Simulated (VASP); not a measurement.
A run of VASP 6.6.1:

Contents of INCAR:

```
  PREC = Accurate
  ENCUT = 600
  EDIFF = 1E-7
  ISMEAR = 0
  SIGMA = 0.01
  LREAL = False
  LASPH = True
  NELM = 60
  ALGO = Normal
  ISIF = 3
  LWAVE = False
  LCHARG = False
  GGA = PE
  IBRION = 2
  NSW = 100
  EDIFFG = -0.01
```

The input KPOINTS:

```
regular mesh
0
Gamma
  8 8 8
```

The input POSCAR:

```
Ca3SiS
1.0
    5.2251983815      0.0000000000      0.0000000000
    0.0000000000      5.2251983815      0.0000000000
    0.0000000000      0.0000000000      5.2251983815
Ca Si S
3 1 1
Direct
    0.5000000000      0.0000000000      0.5000000000
    0.0000000000      0.5000000000      0.5000000000
    0.5000000000      0.5000000000      0.0000000000
    0.0000000000      0.0000000000      0.0000000000
    0.5000000000      0.5000000000      0.5000000000
```

Potentials or basis: VASP PAW PBE potentials, release 64 (Ca_sv, Si, S).

Run with:

```bash
$ cat potpaw_PBE.64/Ca_sv/POTCAR potpaw_PBE.64/Si/POTCAR potpaw_PBE.64/S/POTCAR > POTCAR
$ mpirun -np 1 vasp_std > vasp.out
```

Hardware: 1 thread of Intel(R) Xeon(R) 6975P-C (Granite Rapids) (shared host).

**Question.** How long does it take, and how much memory?

**Answer.** Run time: 2.4 min on 1 thread of Intel(R) Xeon(R) 6975P-C (Granite Rapids), with other jobs on the host, peak memory 0.36 GiB. Counts: scf iterations 26, k points 35, ion steps 2.
